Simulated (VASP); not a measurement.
# CuI (R-3m) in VASP: notebook, part 2 of 2

VASP 6.6.1. Earlier steps stand in the parts before.

### Step 3. Single point, PBEsol

Contents of INCAR:

```
SYSTEM = CuI
  ALGO = Normal
  EDIFF = 1E-6
  ENCUT = 600
  GGA = PS
  GGA_COMPAT = .False.
  ISIF = 2
  ISMEAR = -1
  LASPH = .True.
  LCHARG = .False.
  LREAL = .False.
  LWAVE = .False.
  NBANDS = 26
  NELM = 120
  PREC = Accurate
  SIGMA = 0.02
```

Contents of KPOINTS:

```
k-points
0
Gamma
  3 3 3
  0 0 0
```

Contents of POSCAR:

```
CuI
1.0
    2.0775000000      1.1994450000      6.8266670000
   -2.0775000000      1.1994450000      6.8266670000
    0.0000000000     -2.3988900000      6.8266670000
Cu I
2 2
Direct
    0.1293000000      0.1293000000      0.1293000000
    0.8707000000      0.8707000000      0.8707000000
    0.0000000000      0.0000000000      0.0000000000
    0.5000000000      0.5000000000      0.5000000000
```

Potentials or basis: VASP PAW PBE potentials, release 64 (Cu, I).

The run is started by

```sh
cat potpaw_PBE.64/Cu/POTCAR potpaw_PBE.64/I/POTCAR > POTCAR
mpirun -np 1 vasp_std > vasp.out
```

OUTCAR:

```text
SYSTEM = CuI
   EDIFF = 1E-6
   ENCUT = 600
   GGA = PS
   ISIF = 2
   ISMEAR = -1
   LASPH = .True.
   LREAL = .False.
   NELM = 120
   PREC = Accurate

 ion  position               nearest neighbor table
   1  0.129  0.129  0.129-   4 2.52   4 2.52   4 2.52   3 2.65
   2  0.871  0.871  0.871-   4 2.52   4 2.52   4 2.52   3 2.65
   3  0.000  0.000  0.000-   1 2.65   2 2.65
   4  0.500  0.500  0.500-   1 2.52   2 2.52   1 2.52   1 2.52   2 2.52   2 2.52

  LATTYP: Found a trigonal (rhomboedric) cell.
 ALAT       =     7.2358867381
 COS(alpha) =     0.8351349723

[... 350 lines left out ...]
  --------------------------------------------------------------------------------------
  -------------------------------------------------------------------------------------
  Total        5.4259547      5.4259530     -2.2577071      0.0000000      0.0000000      0.0000000
  in kB       85.1736786     85.1736524    -35.4402550      0.0000000      0.0000000      0.0000000
  external PRESSURE =      44.9690253 kB  Pullay stress =       0.0000000 kB

 VOLUME and BASIS-vectors are now :
 -----------------------------------------------------------------------------
  energy-cutoff  :      600.00
  volume of cell :      102.07
      direct lattice vectors                 reciprocal lattice vectors
     2.077500000  1.199445000  6.826667000     0.240673887  0.138953155  0.048828123
    -2.077500000  1.199445000  6.826667000    -0.240673887  0.138953155  0.048828123
     0.000000000 -2.398890000  6.826667000     0.000000000 -0.277906309  0.048828123

 POSITION                                       TOTAL-FORCE (eV/Angst)
 -----------------------------------------------------------------------------------
      0.00000      0.00000      2.64806         0.000000     -0.000000     -0.899464
      0.00000      0.00000     17.83194         0.000000      0.000000      0.899464
      0.00000      0.00000      0.00000         0.000000      0.000000     -0.000000
      0.00000      0.00000     10.24000        -0.000000      0.000000     -0.000000
 -----------------------------------------------------------------------------------
    total drift:                                0.000000      0.000000      0.000000

  FREE ENERGIE OF THE ION-ELECTRON SYSTEM (eV)
  ---------------------------------------------------
  free  energy   TOTEN  =       -11.0792811378 eV

  energy  without entropy=      -11.0772197045  energy(sigma->0) =      -11.07825042
```

OSZICAR:

```text
N       E                     dE             d eps       ncg     rms          rms(c)
DAV:   1     0.279667336626E+03    0.27967E+03   -0.16206E+04   312   0.168E+03
DAV:   2     0.183926537425E+02   -0.26127E+03   -0.24897E+03   314   0.335E+02
DAV:   3    -0.111584523366E+02   -0.29551E+02   -0.28472E+02   422   0.131E+02
[... 24 lines left out ...]
DAV:  28    -0.110794180273E+02    0.15437E-04   -0.70132E-06   426   0.290E-02    0.234E-01
DAV:  29    -0.110792997512E+02    0.11828E-03   -0.13128E-04   470   0.320E-01    0.992E-02
DAV:  30    -0.110792863995E+02    0.13352E-04   -0.77989E-05   480   0.106E-01    0.450E-02
DAV:  31    -0.110792820626E+02    0.43369E-05   -0.72073E-06   452   0.599E-02    0.134E-02
DAV:  32    -0.110792811378E+02    0.92479E-06   -0.10269E-06   210   0.223E-02
   1 F= -.11079281E+02 E0= -.11078250E+02  d E =-.206143E-02
```

Wall time 3.1 min (1 thread of AMD EPYC 7R43 (Zen 3), shared host); peak memory 0.41 GiB.

Results:

```
Free energy            : -11.0793 eV
Pressure               : 4.5 GPa
Largest force          : 0.899 eV/Å
Band gap on the k mesh : zero (filled and empty bands touch)
```

Forces in eV/Å, atoms in the order of the input:
```
Cu   0.000  0.000 -0.899
Cu   0.000  0.000  0.899
I    0.000  0.000  0.000
I    0.000  0.000  0.000
```

Stress tensor (GPa, compression positive):
```
 8.52  0.00  0.00
 0.00  8.52  0.00
 0.00  0.00 -3.54
```

Caveat: the k points lie up to 0.59 Å⁻¹ apart; semilocal functionals underestimate gaps, and a narrow one can read as zero; the PAW data sets were made with another functional, which shifts forces and pressure a little; spin-orbit coupling is left out, which moves the levels of the heavy elements.

### Step 4. Single point, PBEsol

Contents of INCAR:

```
SYSTEM = CuI
PREC = Accurate
ENCUT = 600
EDIFF = 1E-6
ISMEAR = -1
SIGMA = 0.02
LREAL = .FALSE.
LASPH = .TRUE.
NELM = 120
ALGO = Normal
ISIF = 2
LWAVE = .FALSE.
LCHARG = .TRUE.
GGA = PS
LELF = .TRUE.
LVHAR = .TRUE.
NBANDS = 26
GGA_COMPAT = .FALSE.
```

Contents of KPOINTS:

```
Automatic mesh
0
G
  4 4 4
  0 0 0
```

POSCAR is that of step 3.

The run is started by

```sh
cat potpaw_PBE.64/Cu/POTCAR potpaw_PBE.64/I/POTCAR > POTCAR
mpirun -np 1 vasp_std > vasp.out
```

Wall time 2.7 min (1 thread of AMD EPYC 7R43 (Zen 3), shared host); peak memory 0.42 GiB.

The run converged. Its results:

```yaml
Free_energy: -11.2377 eV
Pressure: 3.9 GPa
Largest_force: 0.929 eV/Å
Band_gap_on_the_k_mesh: zero (filled and empty bands touch)
```

Forces in eV/Å, atoms in the order of the input:
```
Cu   0.000  0.000 -0.929
Cu   0.000  0.000  0.929
I    0.000  0.000  0.000
I    0.000  0.000  0.000
```

Stress tensor (GPa, compression positive):
```
 7.56  0.00  0.00
 0.00  7.56  0.00
 0.00  0.00 -3.44
```

Levels at points of the mesh, in eV from the Fermi level:
```
           k point  band 15  band 16  band 17  band 18  band 19  band 20  band 21  band 22
(0.00, 0.00, 0.00)    -0.96    -0.52    -0.46     0.02     0.02     2.68     2.68     3.68
(0.50, 0.00, 0.00)    -2.19    -2.14    -2.01    -0.71     1.10     4.31     4.65     5.24
(0.50, 0.50, 0.00)    -2.37    -2.03    -1.01    -0.46     0.26     1.83     4.86     5.14
(0.50, 0.50, 0.50)    -0.83    -0.83    -0.36    -0.36     0.17     3.12     3.12     4.44
```

Caveat: the k points lie up to 0.44 Å⁻¹ apart; semilocal functionals underestimate gaps, and a narrow one can read as zero; the PAW data sets were made with another functional, which shifts forces and pressure a little; spin-orbit coupling is left out, which moves the levels of the heavy elements.

### Step 5. Single point, PBEsol

Contents of INCAR:

```
PREC     = Accurate       # precision mode
ENCUT    = 600            # plane-wave cutoff, eV
EDIFF    = 1E-6           # SCF threshold, eV
ISMEAR   = -1             # smearing method
SIGMA    = 0.02           # smearing width, eV
LREAL    = False          # projectors in reciprocal space
LASPH    = True           # aspherical terms in the spheres
NELM     = 120            # most SCF steps
ALGO     = Normal         # electronic algorithm
ISIF     = 2              # what is computed and relaxed
LWAVE    = False          # write WAVECAR
LCHARG   = False          # write CHGCAR
GGA      = PS             # functional
NBANDS   = 26             # bands
GGA_COMPAT= False
```

Contents of KPOINTS:

```
Automatic mesh
0
Gamma
  6 6 6
```

POSCAR is that of step 4.

The run is started by

```sh
cat potpaw_PBE.64/Cu/POTCAR potpaw_PBE.64/I/POTCAR > POTCAR
mpirun -np 1 vasp_std > vasp.out
```

Run time: 5 min. Hardware: 1 thread of AMD EPYC 7R43 (Zen 3), shared host; peak memory 0.44 GiB.

It converged, with:

```yaml
Free_energy: -11.2936 eV
Pressure: 3.6 GPa
Largest_force: 0.945 eV/Å
Band_gap_on_the_k_mesh: zero (bands 18 and 19 overlap by 0.09 eV)
```

Forces on the atoms (eV/Å):
```
Cu   0.000  0.000 -0.945
Cu   0.000  0.000  0.945
I    0.000  0.000  0.000
I    0.000  0.000  0.000
```

Stress tensor (GPa, compression positive):
```
 7.08  0.00  0.00
 0.00  7.08  0.00
 0.00  0.00 -3.48
```

Levels at points of the mesh, in eV from the Fermi level:
| k point | band 14 | band 15 | band 16 | band 17 | band 18 | band 19 | band 20 | band 21 | band 22 | band 23 |
| --- | --- | --- | --- | --- | --- | --- | --- | --- | --- | --- |
| (0.00, 0.00, 0.00) | -0.96 | -0.96 | -0.50 | -0.45 | 0.06 | 0.06 | 2.68 | 2.68 | 3.71 | 5.89 |
| (0.50, 0.00, 0.00) | -2.76 | -2.15 | -2.14 | -2.01 | -0.66 | 1.11 | 4.33 | 4.68 | 5.27 | 6.11 |
| (0.50, 0.50, 0.00) | -2.58 | -2.36 | -1.98 | -0.99 | -0.41 | 0.27 | 1.85 | 4.90 | 5.16 | 6.47 |
| (0.50, 0.50, 0.50) | -1.92 | -0.84 | -0.84 | -0.31 | -0.31 | 0.18 | 3.13 | 3.13 | 4.46 | 5.34 |

Caveat: the stress differs along the axes, from -3 to 7 GPa; semilocal functionals underestimate gaps, and a narrow one can read as zero; the PAW data sets were made with another functional, which shifts forces and pressure a little; spin-orbit coupling is left out, which moves the levels of the heavy elements.

### Step 6. Overview

```csv
k mesh,gap on the mesh (eV),pressure (GPa),largest force (eV/Å)
2 × 2 × 2,none,7.7,0.95
3 × 3 × 3,none,4.5,0.90
4 × 4 × 4,none,3.9,0.93
6 × 6 × 6,none,3.6,0.95
```

Alike in all rows: task single point; level PBEsol; potentials or basis VASP PAW PBE potentials, release 64 (Cu, I); no spin polarisation; cell as given; cutoff (eV) 600; smearing fermi-dirac 0.02 eV.

Caveats: some runs use coarse meshes; semilocal functionals underestimate gaps, and a narrow one can read as zero; the PAW data sets were made with another functional, which shifts forces and pressure a little; spin-orbit coupling is left out, which moves the levels of the heavy elements; the stress differs along the axes, from -3 to 7 GPa (at least some runs).

Absolute energies hang on the potentials; compare differences alone.
